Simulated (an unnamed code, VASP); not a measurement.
**One calculation of Gd, two programs**

```
CELL_PARAMETERS angstrom
0.00000 2.68537 2.68537
2.68537 0.00000 2.68537
2.68537 2.68537 0.00000
ATOMIC_POSITIONS crystal
Gd 0.00000 0.00000 0.00000
```

Alike in both runs: task single point; functional LDA; k mesh 10 × 10 × 10; occupations fermi-dirac, width 0.15 eV; collinear spin.

|  | VASP | unnamed code |
| --- | --- | --- |
| version | VASP 6.6.1 | unnamed code |
| potentials or method | VASP PAW PBE potentials, release 64 (Gd), cutoff 520 eV | plane waves, PAW |
| valence electrons in the cell | 18 | 18 |

VASP gave:

| Item | Value |
| --- | --- |
| pressure (GPa) | -5.8 |
| net moment per atom (μB) | 7.30 |
| size of the moment on the site where the two differ most (μB) | 6.79 |

Task: Estimate the unnamed code's values.

Result: Pressure (GPa): -5.9; net moment per atom (μB): 7.41; size of the moment on the site where the two differ most (μB): 7.18.

The net moments are unlike, so the other rows may belong to different states. VASP's potentials were made for PBE, not for LDA. LDA's correlation is that of Perdew and Zunger in VASP and of Perdew and Wang (1992) in the unnamed code. Site moments also hang on the region over which each program counts them.

Spin-orbit coupling is off throughout.
